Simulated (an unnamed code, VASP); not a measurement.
Ba3SrTi4O12: VASP beside the unnamed code

```
Ba Sr Ti O
1.0
    -3.95147    0.00000   -3.95147
     3.95126   -3.94928   -3.95126
    -3.95126   -3.94928    3.95126
Ba Sr Ti O
3 1 4 12
Cartesian
  -3.9480 -3.9493 -0.0034
  -0.0034 -3.9493 -3.9480
  0.0000 -3.9493 0.0000
  0.0000 0.0000 0.0000
  -1.9757 -5.9413 -1.9757
  -1.9757 -1.9573 -1.9757
  -1.9756 -1.9746 1.9756
  1.9756 -1.9746 -1.9756
  -1.9757 -3.9493 -1.9757
  -1.9778 -3.9493 1.9778
  -1.9757 0.0000 -1.9757
  1.9778 -3.9493 -1.9778
  -1.9902 -5.9523 -3.9515
  -1.9613 -5.9523 0.0000
  -1.9902 -1.9463 -3.9515
  -1.9613 -1.9463 0.0000
  -3.9515 -5.9523 -1.9902
  -3.9515 -1.9463 -1.9902
  0.0000 -5.9523 -1.9613
  0.0000 -1.9463 -1.9613
```

Alike in both runs: functional PBEsol; k mesh 6 × 4 × 4; occupations gaussian, width 0.02 eV; no spin polarisation.

The unnamed code relaxed the structure, and its values are those at the end. VASP's run is a single point on that final structure, the one shown.

```csv
,VASP,unnamed code
version,VASP 6.6.1,unnamed code
potentials or method,"VASP PAW PBE potentials, release 64 (Ba_sv, Sr_sv, Ti_sv, O)","scalar-relativistic, plane waves, PAW"
plane-wave cutoff (eV),600,420
valence electrons in the cell,160,160
```

The unnamed code gave:

```
gap on the k mesh at the Fermi level (eV) : 1.82
least direct gap on the mesh (eV)         : 1.88
pressure (GPa)                            : 0.0
rms of the force components (eV/Å)        : 0.000
```

Question: Estimate VASP's values.

Answer: gap on the k mesh at the Fermi level (eV): 1.76; least direct gap on the mesh (eV): 1.86; pressure (GPa): 1.5; rms of the force components (eV/Å): 0.014.

VASP's potentials were made for PBE, not for PBEsol.

Spin-orbit coupling is off throughout.

Cost of the runs:

|  | VASP | unnamed code |
| --- | --- | --- |
| wall time | not given | 177 s |
| run on | 1 core | 4 threads |
| processor | Intel Xeon 8259CL | Intel Xeon at 2.7 GHz |
| launch command | `mpirun -np 1 vasp_std > vasp.out` | `dft run input.yaml --threads 4 --pin off --max-ram 10240MiB --backend cpu --events-out ev --progress --plain --runs-dir out` |

Each time is that of a single run on a host shared with other jobs, which can slow it. The unnamed code's time covers its whole relaxation, of 9 steps. The unnamed code was a development build.
